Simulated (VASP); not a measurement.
Set up this calculation in VASP 6.6.1, as the native input.

```
Task                   : single point
Functional             : r2SCAN
Potentials or basis    : VASP PAW PBE potentials, release 64 (Mg_sv, B)
Cutoff                 : 920 eV
k mesh                 : 15 × 15 × 12
Occupations            : gaussian, width 0.1 eV
Spin                   : no spin polarisation
Dipole correction      : no
Further INCAR settings : ALGO = Normal; EDIFF = 1e-06; NBANDS = 15
```

MgB2:

```
Mg B
1.0
     3.11447    0.00000    0.00000
    -1.55724    2.69721    0.00000
     0.00000    0.00000    3.61586
Mg B
1 2
Direct
  0.00000 0.00000 0.00000
  0.33333 0.66667 0.50000
  0.66667 0.33333 0.50000
```

These files were run (other wordings do the same):

POSCAR

```
MgB2
1.0
    3.1144713103      0.0000000000      0.0000000000
   -1.5572356552      2.6972112741      0.0000000000
    0.0000000000      0.0000000000      3.6158558826
Mg B
1 2
Direct
    0.0000000000      0.0000000000      0.0000000000
    0.3333333333      0.6666666667      0.5000000000
    0.6666666667      0.3333333333      0.5000000000
```

INCAR.step1

```
PREC     = Accurate       # precision mode
ENCUT    = 920            # plane-wave cutoff, eV
ISMEAR   = 0              # smearing method
SIGMA    = 0.1            # smearing width, eV
LREAL    = False          # projectors in reciprocal space
LASPH    = True           # aspherical terms in the spheres
NELM     = 120            # most SCF steps
NBANDS   = 15             # bands
GGA      = PE             # functional
ALGO     = Normal         # electronic algorithm
EDIFF    = 1E-5           # SCF threshold, eV
LWAVE    = True           # write WAVECAR
LCHARG   = False          # write CHGCAR
GGA_COMPAT= False
```

INCAR.step2

```
PREC     = Accurate       # precision mode
ENCUT    = 920            # plane-wave cutoff, eV
EDIFF    = 1E-6           # SCF threshold, eV
ISMEAR   = 0              # smearing method
SIGMA    = 0.1            # smearing width, eV
LREAL    = False          # projectors in reciprocal space
LASPH    = True           # aspherical terms in the spheres
NELM     = 120            # most SCF steps
ALGO     = Normal         # electronic algorithm
ISIF     = 2              # what is computed and relaxed
LWAVE    = False          # write WAVECAR
LCHARG   = True           # write CHGCAR
METAGGA  = R2SCAN         # meta-GGA
LMIXTAU  = True         
LELF     = True           # ELF
LVHAR    = True         
NBANDS   = 15             # bands
ISTART   = 1            
GGA_COMPAT= False
```

KPOINTS

```
regular mesh
0
Gamma
  15 15 12
```

Potentials or basis: VASP PAW PBE potentials, release 64 (Mg_sv, B).

Launch:

```sh
$ cat potpaw_PBE.64/Mg_sv/POTCAR potpaw_PBE.64/B/POTCAR > POTCAR
$ cp INCAR.step1 INCAR
$ mpirun -np 1 vasp_std > vasp.out
$ cp INCAR.step2 INCAR
$ mpirun -np 1 vasp_std > vasp.out
```

Results of the run:

| Item | Value |
| --- | --- |
| Pressure | -7.7 GPa |
| Band gap on the k mesh | zero (bands 8 and 9 overlap by 3.75 eV) |

Caveat: the cell stands under tension; the PAW data sets were made with another functional, which shifts forces and pressure a little.

Wall time 5.2 min on 1 thread of Intel(R) Xeon(R) 6975P-C (Granite Rapids), on a shared host, peak memory 0.33 GiB.
